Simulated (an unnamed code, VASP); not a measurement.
**Rh in VASP and in the unnamed code**

File INCAR:

```
PREC     = Accurate       # precision mode
ENCUT    = 500            # plane-wave cutoff, eV
EDIFF    = 1E-6           # SCF threshold, eV
ISMEAR   = 0              # smearing method
SIGMA    = 0.1            # smearing width, eV
LREAL    = F              # projectors in reciprocal space
LASPH    = T              # aspherical terms in the spheres
NELM     = 120            # most SCF steps
ALGO     = Normal         # electronic algorithm
ISIF     = 2              # what is computed and relaxed
LWAVE    = F              # write WAVECAR
LCHARG   = F              # write CHGCAR
GGA      = CA             # functional
NBANDS   = 14             # bands
GGA_COMPAT= F
```

The input KPOINTS:

```
Automatic mesh
0
Gamma
  8 8 8
```

The input POSCAR:

```
Rh
1.0
    0.0000000000      1.9015500000      1.9015500000
    1.9015500000      0.0000000000      1.9015500000
    1.9015500000      1.9015500000      0.0000000000
Rh
1
Direct
    0.0000000000      0.0000000000      0.0000000000
```

Input for the unnamed code:

```yaml
crystal:
  lattice:
    - [0.0, 1.90155, 1.90155]
    - [1.90155, 0.0, 1.90155]
    - [1.90155, 1.90155, 0.0]
  atoms:
    - { symbol: Rh, position: [0.0, 0.0, 0.0] }
basis:
  ecutwfc: 420
kpoints:
  mp_grid: { grid: [8, 8, 8] }
hamiltonian:
  xc: lda
  pseudopotentials: { kind: paw, paw: { folder: soft_1 } }
scf:
  occupations: { method: gaussian, width: 0.1 }
output:
  forces: true
  stress: true
  eigenvalues: true
```

Alike in both runs: task single point; functional LDA; k mesh 8 × 8 × 8; occupations gaussian, width 0.1 eV; no spin polarisation.

```csv
,VASP,unnamed code
version,VASP 6.6.1,unnamed code
potentials or method,"VASP PAW LDA potentials, release 64 (Rh_pv), cutoff 500 eV","scalar-relativistic, plane waves, PAW"
valence electrons in the cell,15,17
```

The unnamed code gave:

```
gap on the k mesh at the Fermi level (eV) : none
pressure (GPa)                            : -10.3
```

Question: Estimate VASP's values.

Answer: gap on the k mesh at the Fermi level (eV): none; pressure (GPa): -9.5.

LDA's correlation is that of Perdew and Zunger in VASP and of Perdew and Wang (1992) in the unnamed code. A gap of «none» marks a metal or a gap that the smearing closes. VASP's potentials hold 15 valence electrons a cell and the unnamed code's 17, so a difference there can come from the potentials and not from the codes.

Cost of the runs:

|  | VASP | unnamed code |
| --- | --- | --- |
| wall time | not given | 0.42 s |
| run on | 1 core | 2 threads |
| processor | Intel Xeon Platinum 8259CL (Skylake/Cascade Lake) | Arm Neoverse V1 |
| launch command | `mpirun -np 1 vasp_std > vasp.out` | `dft run input.yaml --threads 2 --pin off --max-ram 4096MiB --backend cpu --events-out ev --progress --plain --runs-dir out` |

Each time is that of a single run on a host shared with other jobs, which can slow it. A run may also have computed things that aren't shown. The unnamed code was a development build. These times show the scale of the cost.
